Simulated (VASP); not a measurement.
B2Te: relaxation of cell and atoms with PBE

The system is B2Te.

```xyz
3
Lattice="3.0767 0.0000 0.0000 -1.5383 2.6645 0.0000 0.0000 0.0000 4.8500" Properties=species:S:1:pos:R:3 pbc="T T T"
B     1.5383    0.8882    3.5161
B     1.5383    0.8882    1.3339
Te    0.0000    0.0000    0.0000
```

The cell was generated, and may not be a known phase.

```
Program                : VASP 6.6.1
Task                   : relaxation of cell and atoms
Functional             : PBE
Potentials or basis    : VASP PAW PBE potentials, release 64 (B, Te)
Cutoff                 : 500 eV
k mesh                 : 6 × 6 × 4
Occupations            : gaussian, width 0.1 eV
Spin                   : no spin polarisation
Dipole correction      : no
Further INCAR settings : ALGO = Normal; EDIFF = 1e-07; IBRION = 2; EDIFFG = -0.04; NSW = 90; ISIF = 3
```

| Property | Result |
| --- | --- |
| Relaxed volume | 15.34 Å³/atom |
| Relaxed cell | a = 3.438 Å, b = 3.438 Å, c = 4.495 Å, α = 90.00°, β = 90.00°, γ = 120.00° |
| Space group after relaxing (to 0.1 Å) | P-6m2 (No. 187) |
| Energy gained by relaxing | 816.2 meV/atom |
| Ionic steps | 11 |
| Pressure after relaxing | 0.0 GPa |
| Band gap on the k mesh | zero (bands 6 and 7 overlap by 2.83 eV) |

The path:
| step | energy change (eV) | largest force (eV/Å) | pressure (GPa) | volume (Å³) |
| --- | --- | --- | --- | --- |
| 1 | 0.0000 | 4.4659 | 28.71 | 39.76 |
| 2 | -2.1475 | 0.2605 | -10.00 | 54.29 |
| 3 | -2.1947 | 1.4411 | -9.32 | 51.25 |
| 4 | -2.1579 | 3.8848 | 5.41 | 45.97 |
| 5 | -2.4138 | 0.3051 | -3.43 | 48.43 |
| 6 | -2.4140 | 0.3615 | -3.28 | 48.37 |
| 7 | -2.4457 | 0.1740 | -0.52 | 46.36 |
| 8 | -2.4458 | 0.2038 | -0.35 | 46.26 |
| 9 | -2.4477 | 0.0776 | 0.47 | 45.90 |
| 10 | -2.4478 | 0.0299 | 0.33 | 45.96 |
| 11 | -2.4486 | 0.0016 | 0.03 | 46.01 |

Final structure:
```
CELL_PARAMETERS angstrom
3.43806 0.00000 0.00000
-1.71903 2.97745 0.00000
0.00000 0.00000 4.49471
ATOMIC_POSITIONS crystal
B 0.66667 0.33333 0.68223
B 0.66667 0.33333 0.31777
Te 0.00000 0.00000 0.00000
```

Levels at points of the mesh, in eV from the Fermi level:
| k point | band 2 | band 3 | band 4 | band 5 | band 6 | band 7 | band 8 | band 9 | band 10 |
| --- | --- | --- | --- | --- | --- | --- | --- | --- | --- |
| (0.00, 0.00, 0.00) | -7.08 | -6.93 | -1.19 | -1.19 | 1.97 | 2.67 | 2.67 | 4.45 | 4.45 |
| (0.50, 0.00, 0.00) | -9.52 | -5.36 | -4.17 | -3.45 | -1.97 | -0.46 | 1.90 | 3.47 | 4.36 |
| (0.00, 0.00, 0.50) | -10.24 | -2.41 | -0.13 | -0.13 | 0.86 | 0.86 | 1.40 | 4.45 | 4.45 |
| (0.50, 0.00, 0.50) | -8.65 | -7.94 | -5.41 | -2.56 | -0.17 | -0.05 | 1.19 | 4.00 | 6.67 |

Wall time 55 s on 1 thread of Intel(R) Xeon(R) Processor (Emerald Rapids) (shared host), peak memory 0.16 GiB.

Caveat: the k points lie up to 0.35 Å⁻¹ apart in the final cell, too coarse for converged energies and pressures of a metal; the volume moved by over 15 % at a fixed basis, so the end points are rough; spin-orbit coupling is left out, which moves the levels of the heavy elements.
